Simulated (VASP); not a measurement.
A run of VASP 6.6.1 is set up as follows.

Contents of INCAR:

```
SYSTEM = Mg5Te3
ALGO = Normal
EDIFF = 1E-6
ENCUT = 600
GGA = PE
GGA_COMPAT = .False.
ISIF = 2
ISMEAR = 0
LASPH = .True.
LCHARG = .False.
LREAL = .False.
LWAVE = .False.
NBANDS = 24
NELM = 120
PREC = Accurate
SIGMA = 0.2
```

The input KPOINTS:

```
k-points
0
Gamma
  3 3 3
  0 0 0
```

The input POSCAR:

```
Mg5Te3
1.0
    0.0000000000      6.1897198166      6.1897198166
    6.1897198166      0.0000000000      6.1897198166
    6.1897198166      6.1897198166      0.0000000000
Mg Te
5 3
Direct
    0.1253481021      0.1253481021      0.1253481021
    0.1253481021      0.1253481021      0.6239556938
    0.1253481021      0.6239556938      0.1253481021
    0.6239556938      0.1253481021      0.1253481021
    0.7500000000      0.7500000000      0.7500000000
    0.5000000000      0.5000000000      0.5000000000
    0.0000000000      0.0000000000      0.0000000000
    0.2500000000      0.2500000000      0.2500000000
```

Potentials or basis: VASP PAW PBE potentials, release 64 (Mg, Te).

Command:

```bash
$ cat potpaw_PBE.64/Mg/POTCAR potpaw_PBE.64/Te/POTCAR > POTCAR
$ mpirun -np 1 vasp_std > vasp.out
```

Q: Estimate the pressure.

A: 0.4 GPa.

Q: Predict the band gap on the k mesh.

A: 0.24 eV (least direct gap 0.29 eV).

Caveat: spin-orbit coupling is left out, which moves the levels of the heavy elements; an odd mesh through Γ misses points on the zone boundary, where band edges can lie.

Timing: the PBE single point behind this (8 atoms in its input) needed 3.2 min (wall time) on one MPI rank of Intel Xeon 8481C. The host was shared with other jobs, which can slow a run.
